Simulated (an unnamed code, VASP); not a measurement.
## SiP5: VASP beside the unnamed code

```
Si P
1.0
     3.39571    1.96051    5.07572
    -3.39571    1.96051    5.07572
     0.00000   -3.92103    5.07572
Si P
1 5
Direct
  0.50000 0.50000 0.50000
  0.50000 0.50000 0.00000
  0.00000 0.50000 0.50000
  0.50000 0.00000 0.50000
  0.63936 0.63936 0.63936
  0.36064 0.36064 0.36064
```

Alike in both runs: task relaxation of cell and atoms; functional PBE; k mesh 3 × 3 × 3; occupations gaussian, width 0.1 eV; no spin polarisation.

|  | VASP | unnamed code |
| --- | --- | --- |
| version | VASP 6.6.1 | unnamed code |
| potentials or method | VASP PAW PBE potentials, release 64 (Si, P), cutoff 600 eV | scalar-relativistic, plane waves, PAW |
| valence electrons in the cell | 29 | 29 |

|  | VASP | unnamed code | unnamed code less VASP |
| --- | --- | --- | --- |
| gap on the k mesh at the Fermi level, each at its own relaxed structure (eV) | none | none | - |
| relaxed volume (Å³/atom) | 17.05 | 17.48 | +0.429 |
| relaxed cell length with the largest relative difference (Å) | 4.697 | 4.770 | +0.0727 |

A gap of «none» marks a metal or a gap that the smearing closes.

The k mesh is coarse, so the values compare programs but aren't converged. Noted on VASP's run: the volume moved by over 15 %.

Run times:

- unnamed code: 205 s of wall time on 1 thread of an Intel Xeon at 2.5 GHz (Skylake/Cascade Lake), started by `dft run input.yaml --threads 1 --pin off --max-ram 2560MiB --backend cpu --events-out ev --progress --plain --runs-dir out`.

Each time is that of a single run on a host shared with other jobs, which can slow it. The unnamed code's time covers its whole relaxation, of 22 steps. The unnamed code was a development build. These times show the scale of the cost.
